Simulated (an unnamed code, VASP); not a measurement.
# TePt in VASP and in the unnamed code

File INCAR:

```
SYSTEM = TePt
ALGO = Normal
EDIFF = 1E-6
ENCUT = 500
GGA = PE
GGA_COMPAT = .False.
ISIF = 2
ISMEAR = -1
LASPH = .True.
LCHARG = .False.
LREAL = .False.
LWAVE = .False.
NBANDS = 15
NELM = 120
PREC = Accurate
SIGMA = 0.03
```

The input KPOINTS:

```
k-points
0
Gamma
  5 5 5
  0 0 0
```

The input POSCAR:

```
TePt
1.0
    0.0000000000      2.8730281600      2.8730281600
    2.8730281600      0.0000000000      2.8730281600
    2.8730281600      2.8730281600      0.0000000000
Te Pt
1 1
Direct
    0.7500000000      0.7500000000      0.7500000000
    0.0000000000      0.0000000000      0.0000000000
```

The input input.yaml:

```yaml
crystal:
  lattice:
    - [0.0, 2.87302816, 2.87302816]
    - [2.87302816, 0.0, 2.87302816]
    - [2.87302816, 2.87302816, 0.0]
  atoms:
    - { symbol: Te, position: [0.75, 0.75, 0.75] }
    - { symbol: Pt, position: [0.0, 0.0, 0.0] }
kpoints:
  mp_grid: { grid: [5, 5, 5] }
scf:
  occupations: { method: fermi_dirac, width: 0.03 }
hamiltonian:
  xc: pbe
  pseudopotentials: { kind: all_electron, lapw: { basis_error: 0.002 } }
output:
  forces: true
  stress: true
  eigenvalues: true
```

Alike in both runs: task single point; functional PBE; k mesh 5 × 5 × 5; occupations fermi-dirac, width 0.03 eV; no spin polarisation.

```csv
,VASP,unnamed code
version,VASP 6.6.1,unnamed code
potentials or method,"VASP PAW PBE potentials, release 64 (Te, Pt), cutoff 500 eV","all-electron LAPW, scalar-relativistic"
```

|  | VASP | unnamed code | unnamed code less VASP |
| --- | --- | --- | --- |
| gap on the k mesh at the Fermi level (eV) | none | none | - |
| pressure (GPa) | 17.7 | 18.2 | +0.43 |

A gap of «none» marks a metal or a gap that the smearing closes. The unnamed code ran all-electron here, and VASP with PAW potentials.

The k mesh is coarse, so the values compare programs but aren't converged. Spin-orbit coupling is off throughout. Noted on the unnamed code's run: the k mesh is thin for a metal, which can move the energy by tens of meV per atom.

Cost of the runs:

- unnamed code: 11 s of wall time on 1 thread of an Arm Neoverse V1, started by `dft run input.yaml --threads 1 --pin off --max-ram 3072MiB --backend cpu --events-out ev --progress --plain --runs-dir out`.

Each time is that of a single run on a shared host, so it is rough. A time includes anything else that the run computed. The unnamed code was a development build.
